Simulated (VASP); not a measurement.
# Ca2C in VASP: settings compared

Aim: see how the results for Ca2C move with the level of theory and the settings. Levels: PBE, r2SCAN. Tasks: single point.

Program: VASP 6.6.1. These are calculated values, not measurements. Logs are shortened: lines on timing, memory, paths and dates and some standing lists are left out, and cuts for length are marked.

### 1 The cell of the first run

It takes space group I4/mmm (No. 139, tetragonal). Conventional cell: a = 4.491 Å, b = 4.491 Å, c = 6.247 Å, α = 90.00°, β = 90.00°, γ = 90.00°. Within 3.6 Å of C (site symmetry 4/mmm) lie 8 Ca at 2.74 Å. Ca (site symmetry -4m2) has 4 C at 2.74 Å and 6 Ca at 3.12 to 3.18 Å within 3.6 Å.

### 2 Single point, PBE (epitaxial xy strain +1.5%)

File INCAR:

```
PREC = Accurate
ENCUT = 520
EDIFF = 1E-7
ISMEAR = -1
SIGMA = 0.02
LREAL = F
LASPH = T
NELM = 80
ALGO = Normal
ISIF = 2
LWAVE = F
LCHARG = F
GGA = PE
NBANDS = 19
```

File KPOINTS:

```
Automatic mesh
0
Gamma
  8 8 8
```

File POSCAR:

```
Ca2C
1.0
    0.0000000000      3.1755091025      3.1236217027
    3.1755091025      0.0000000000      3.1236217027
    3.1755091025      3.1755091025      0.0000000000
C Ca
1 2
Direct
    0.0000000000      0.0000000000      0.0000000000
    0.2500000000      0.2500000000      0.2500000000
    0.7500000000      0.7500000000      0.7500000000
```

Potentials or basis: VASP PAW PBE potentials, release 64 (C, Ca_sv).

Run with:

```console
$ cat potpaw_PBE.64/C/POTCAR potpaw_PBE.64/Ca_sv/POTCAR > POTCAR
$ mpirun -np 1 vasp_std > vasp.out
```

OUTCAR:

```text
PREC = Accurate
   ENCUT = 520
   EDIFF = 1E-7
   ISMEAR = -1
   LREAL = F
   LASPH = T
   NELM = 80
   ISIF = 2
   GGA = PE

 ion  position               nearest neighbor table
   1  0.000  0.000  0.000-
   2  0.250  0.250  0.250-   3 3.12   3 3.12
   3  0.750  0.750  0.750-   2 3.12   2 3.12

  LATTYP: Found a body centered tetragonal cell.
 ALAT       =     4.4908480402
 C/A-ratio  =     1.3911054993

  Lattice vectors:

 A1 = (   0.0000000000,  -3.1755091025,  -3.1236217027)
 A2 = (   0.0000000000,   3.1755091025,  -3.1236217027)
 A3 = (   3.1755091025,   0.0000000000,   3.1236217027)

Analysis of symmetry for initial positions (statically):
=====================================================================
 Subroutine PRICEL returns:
 Original cell was already a primitive cell.

 Routine SETGRP: Setting up the symmetry group for a
 body centered tetragonal supercell.

 Subroutine GETGRP returns: Found 16 space group operations
 (whereof 16 operations were pure point group operations)
 out of a pool of 16 trial point group operations.

The static configuration has the point symmetry D_4h.

Analysis of symmetry for dynamics (positions and initial velocities):
=====================================================================
 Subroutine PRICEL returns:
 Original cell was already a primitive cell.

 Routine SETGRP: Setting up the symmetry group for a
 body centered tetragonal supercell.

 Subroutine GETGRP returns: Found 16 space group operations
 (whereof 16 operations were pure point group operations)
 out of a pool of 16 trial point group operations.

The dynamic configuration has the point symmetry D_4h.

 Subroutine INISYM returns: Found 16 space group operations
 (whereof 16 operations are pure point group operations),
 and found     1 'primitive' translations

----------------------------------------------------------------------------------------

                                     Primitive cell

  volume of cell :      62.9963

  direct lattice vectors                    reciprocal lattice vectors
     0.000000000  3.175509102  3.123621703    -0.157455067  0.157455067  0.160070600
     3.175509102  0.000000000  3.123621703     0.157455067 -0.157455067  0.160070600
     3.175509102  3.175509102  0.000000000     0.157455067  0.157455067 -0.160070600

  length of vectors
     4.454309217  4.454309217  4.490848040     0.274238570  0.274238570  0.274238570

  position of ions in fractional coordinates (direct lattice)
     0.000000000  0.000000000  0.000000000
     0.250000000  0.250000000  0.250000000
     0.750000000  0.750000000  0.750000000

  ion indices of the primitive-cell ions
   primitive index   ion index
                 1           1
                 2           2
                 3           3

----------------------------------------------------------------------------------------

 KPOINTS: Automatic mesh

Automatic generation of k-mesh.
 Grid dimensions read from file:
 generate k-points for:    8    8    8

 Generating k-lattice:

  Cartesian coordinates                     Fractional coordinates (reciprocal lattice)
    -0.019681883  0.019681883  0.020008825     0.125000000  0.000000000  0.000000000
     0.019681883 -0.019681883  0.020008825     0.000000000  0.125000000  0.000000000
     0.019681883  0.019681883 -0.020008825     0.000000000  0.000000000  0.125000000

  Length of vectors
     0.034279821  0.034279821  0.034279821

  Shift w.r.t. Gamma in fractional coordinates (k-lattice)
     0.000000000  0.000000000  0.000000000

 Subroutine IBZKPT returns following result:
 ===========================================

 Found     59 irreducible k-points:

 Following reciprocal coordinates:
            Coordinates               Weight
  0.000000  0.000000  0.000000      1.000000
  0.125000  0.000000  0.000000      8.000000
  0.250000  0.000000  0.000000      8.000000
  0.375000  0.000000  0.000000      8.000000
  0.500000  0.000000  0.000000      4.000000
  0.125000  0.125000  0.000000      2.000000
[... 16 lines left out ...]
  0.250000  0.000000  0.125000     16.000000
  0.375000  0.000000  0.125000     16.000000
 [... further k-points ...]
   k-points           NKPTS =     59   k-points in BZ     NKDIM =     59   number of bands    NBANDS=     19
   number of dos      NEDOS =    301   number of ions     NIONS =      3
   total plane-waves  NPLWV =  46656
   dimension x,y,z NGX =    36 NGY =   36 NGZ =   36
   dimension x,y,z NGXF=    72 NGYF=   72 NGZF=   72
   ions per type =               1   2
   NGX,Y,Z   is equivalent  to a cutoff of  13.44, 13.44, 13.33 a.u.
   NGXF,Y,Z  is equivalent  to a cutoff of  26.87, 26.87, 26.65 a.u.
 SYSTEM =  unknown system
   PREC   = accura    normal or accurate (medium, high low for compatibility)
   ISTART =      0    job   : 0-new  1-cont  2-samecut
   ICHARG =      2    charge: 1-file 2-atom 10-const
   ISPIN  =      1    spin polarized calculation?
   LNONCOLLINEAR =      F non collinear calculations
   LSORBIT =      F    spin-orbit coupling
   LASPH  =      T    aspherical Exc in radial PAW
   ENCUT  =  520.0 eV  38.22 Ry    6.18 a.u.   8.28  8.28  8.35*2*pi/ulx,y,z
   NELM   =     80;   NELMIN=  2; NELMDL= -5     # of ELM steps
   EDIFF  = 0.1E-06   stopping-criterion for ELM
   LREAL  =      F    real-space projection
   EDIFFG = 0.1E-05   stopping-criterion for IOM
   NSW    =      0    number of steps for IOM
   IBRION =     -1    ionic relax: 0-MD 1-quasi-New 2-CG
   NFREE  =      0    steps in history (QN), initial steepest desc. (CG)
   ISIF   =      2    stress and relaxation
   ISYM   =      2    0-nonsym 1-usesym 2-fastsym
   POTIM  = 0.5000    time-step for ionic-motion
   TEBEG  =    0.0;   TEEND  =   0.0 temperature during run
   PSTRESS=    0.0 pullay stress
   NELECT =      24.0000    total number of electrons
   NUPDOWN=      -1.0000    fix difference up-down
   EMIN   =  10.00;   EMAX   =-10.00  energy-range for DOS
   EFERMI =   0.00;   METHOD = LEGACY
   ISMEAR =    -1;   SIGMA  =   0.02  broadening in eV -4-tet -1-fermi 0-gaus
   EFERMI_NEDOS =   21; number of points for ismear=-14 and -15
   IALGO  =     38    algorithm
   IMIX   =      4    mixing-type and parameters
     AMIX     =   0.40;   BMIX     =  1.00
     AMIX_MAG =   1.60;   BMIX_MAG =  1.00
  volume/ion in A,a.u.               =      21.00       141.71
  Fermi-wavevector in a.u.,A,eV,Ry     =   1.186789  2.242706 19.163374  1.408468
  Thomas-Fermi vector in A             =   2.322954
   LORBIT       =      0    0 simple, 1 ext, 2 COOP (PROOUT), +10 PAW based schemes
   GGA     = PE    functional components
   LHFCALC =     F    Hartree Fock is set to
   AEXX    =    0.0000 exact exchange contribution
   IVDW    =     0    specifies the selected vdW correction
   LEPSILON=     F    determine dielectric tensor
   LRPA    =     F    only Hartree local field effects (RPA)
 non-spin polarized calculation
  energy-cutoff  :      520.00
  volume of cell :       63.00
 maximum number of plane-waves:      1719
 NGX is ok and might be reduce to    36

 number of electron      24.0000000 magnetization

 Free energy of the ion-electron system (eV)
  ---------------------------------------------------
  ext. energy  EPLUGINS =         0.00000000
  ---------------------------------------------------
  free energy    TOTEN  =       -12.05925477 eV

  energy without entropy =      -12.05922994  energy(sigma->0) =      -12.05924235

 E-fermi :   3.2165     XC(G=0):  -9.3766

 val. band max:        3.1218682529   @ k =   0.5000   0.0000   0.5000
 cond. band min:       3.3031235782   @ k =   0.5000   0.0000   0.5000
 fundamental gap:      0.1812553253
 Fermi energy:         3.2164645339

 k-point     1 :       0.0000    0.0000    0.0000
  band No.  band energies     occupation
      1     -37.2652      2.00000
      2     -37.0729      2.00000
      3     -18.4683      2.00000
      4     -18.3969      2.00000
      5     -18.3969      2.00000
      6     -18.0216      2.00000
[... 11 lines left out ...]
     18       8.9104      0.00000
     19       9.5120      0.00000

 k-point     2 :       0.1250    0.0000    0.0000
  band No.  band energies     occupation
      1     -37.2576      2.00000
      2     -37.0800      2.00000
      3     -18.4544      2.00000
      4     -18.3874      2.00000
      5     -18.3845      2.00000
      6     -18.0433      2.00000
[... 11 lines left out ...]
     18       8.6443      0.00000
     19       9.6565      0.00000

 k-point     3 :       0.2500    0.0000    0.0000
  band No.  band energies     occupation
      1     -37.2361      2.00000
      2     -37.1001      2.00000
      3     -18.4145      2.00000
      4     -18.3579      2.00000
      5     -18.3484      2.00000
      6     -18.1057      2.00000
[... 11 lines left out ...]
     18       8.1878      0.00000
     19       8.9461      0.00000

 k-point     4 :       0.3750    0.0000    0.0000
  band No.  band energies     occupation
      1     -37.2042      2.00000
      2     -37.1307      2.00000
      3     -18.3538      2.00000
      4     -18.3066      2.00000
      5     -18.2921      2.00000
      6     -18.1904      2.00000
[... 11 lines left out ...]
     18       7.7485      0.00000
     19       8.0210      0.00000

 k-point     5 :       0.5000    0.0000    0.0000
  band No.  band energies     occupation
      1     -37.1672      2.00000
      2     -37.1672      2.00000
      3     -18.2852      2.00000
      4     -18.2704      2.00000
      5     -18.2358      2.00000
      6     -18.2336      2.00000
[... 11 lines left out ...]
     18       7.5067      0.00000
     19       7.6227      0.00000

 k-point     6 :       0.1250    0.1250    0.0000
  band No.  band energies     occupation
      1     -37.2543      2.00000
      2     -37.0831      2.00000
      3     -18.4113      2.00000
      4     -18.4113      2.00000
      5     -18.3892      2.00000
      6     -18.1068      2.00000
[... 11 lines left out ...]
     18       8.5795      0.00000
     19       9.1725      0.00000

 k-point     7 :       0.2500    0.1250    0.0000
  band No.  band energies     occupation
      1     -37.2374      2.00000
      2     -37.0988      2.00000
      3     -18.4142      2.00000
      4     -18.4106      2.00000
      5     -18.3059      2.00000
      6     -18.2106      2.00000
[... 11 lines left out ...]
     18       8.1656      0.00000
     19       8.6818      0.00000

 k-point     8 :       0.3750    0.1250    0.0000
  band No.  band energies     occupation
      1     -37.2099      2.00000
      2     -37.1249      2.00000
      3     -18.3945      2.00000
      4     -18.3810      2.00000
      5     -18.3188      2.00000
      6     -18.2135      2.00000
[... 256 lines left out ...]
 k-point    20 :      -0.3750    0.3750    0.0000
  band No.  band energies     occupation
      1     -37.1725      2.00000
      2     -37.1596      2.00000
      3     -18.6282      2.00000
      4     -18.4407      2.00000
      5     -18.4266      2.00000
      6     -18.0360      2.00000
[... 11 lines left out ...]
     18       7.8193      0.00000
     19       8.3915      0.00000

 k-point    21 :       0.5000    0.5000    0.0000
  band No.  band energies     occupation
      1     -37.1898      2.00000
      2     -37.1418      2.00000
      3     -18.6575      2.00000
      4     -18.4937      2.00000
      5     -18.4937      2.00000
      6     -17.9590      2.00000
[... 11 lines left out ...]
     18       8.2090      0.00000
     19       8.2090      0.00000

 k-point    22 :       0.1250    0.0000    0.1250
  band No.  band energies     occupation
      1     -37.2560      2.00000
      2     -37.0813      2.00000
      3     -18.4809      2.00000
      4     -18.4093      2.00000
      5     -18.3281      2.00000
      6     -18.1099      2.00000
[... 11 lines left out ...]
     18       8.4124      0.00000
     19       9.1466      0.00000

 k-point    23 :       0.2500    0.0000    0.1250
  band No.  band energies     occupation
      1     -37.2407      2.00000
      2     -37.0956      2.00000
      3     -18.4776      2.00000
      4     -18.4088      2.00000
      5     -18.2570      2.00000
      6     -18.2005      2.00000
[... 11 lines left out ...]
     18       8.1686      0.00000
     19       8.6432      0.00000

 k-point    24 :       0.3750    0.0000    0.1250
  band No.  band energies     occupation
      1     -37.2141      2.00000
      2     -37.1207      2.00000
      3     -18.4438      2.00000
      4     -18.3824      2.00000
      5     -18.2931      2.00000
      6     -18.1800      2.00000
[... 11 lines left out ...]
     18       7.7398      0.00000
     19       8.5232      0.00000

 [... further k-points ...]

------------------------ aborting loop because EDIFF is reached ----------------------------------------

  FORCE on cell =-STRESS in cart. coord.  units (eV):
  Direction    XX          YY          ZZ          XY          YZ          ZX
  --------------------------------------------------------------------------------------
  -------------------------------------------------------------------------------------
  Total       -0.5281358     -0.5281358      0.3510568      0.0000000      0.0000000     -0.0000000
  in kB      -13.4320109    -13.4320109      8.9283826      0.0000000      0.0000000     -0.0000000
  external PRESSURE =      -5.9785464 kB  Pullay stress =       0.0000000 kB

 VOLUME and BASIS-vectors are now :
 -----------------------------------------------------------------------------
  energy-cutoff  :      520.00
  volume of cell :       63.00
      direct lattice vectors                 reciprocal lattice vectors
     0.000000000  3.175509102  3.123621703    -0.157455067  0.157455067  0.160070600
     3.175509102  0.000000000  3.123621703     0.157455067 -0.157455067  0.160070600
     3.175509102  3.175509102  0.000000000     0.157455067  0.157455067 -0.160070600

 POSITION                                       TOTAL-FORCE (eV/Angst)
 -----------------------------------------------------------------------------------
      0.00000      0.00000      0.00000        -0.000000      0.000000      0.000000
      1.58775      1.58775      1.56181        -0.000000     -0.000000     -0.000000
      4.76326      4.76326      4.68543         0.000000      0.000000      0.000000
 -----------------------------------------------------------------------------------
    total drift:                                0.000000      0.000000      0.000000

  FREE ENERGIE OF THE ION-ELECTRON SYSTEM (eV)
  ---------------------------------------------------
  free  energy   TOTEN  =       -12.0592547670 eV

  energy  without entropy=      -12.0592299415  energy(sigma->0) =      -12.05924235
```

It took 2.1 min on 1 thread of AMD EPYC 7R43 (Zen 3), shared host; peak memory 0.2 GiB.

What came out:

```yaml
Free_energy: -12.0593 eV
Pressure: -0.6 GPa
Band_gap_on_the_k_mesh: 0.18 eV
```

Stress tensor (GPa, compression positive):
```
-1.34  0.00  0.00
 0.00 -1.34  0.00
 0.00  0.00  0.89
```

Caveat: the cell differs from its parent crystal (epitaxial xy strain +1.5%); the structure was generated, so it needn't be the stable form of Ca2C; semilocal functionals underestimate gaps, and a narrow one can read as zero. A k mesh can miss the band edges.

[end of part 1 of 2]
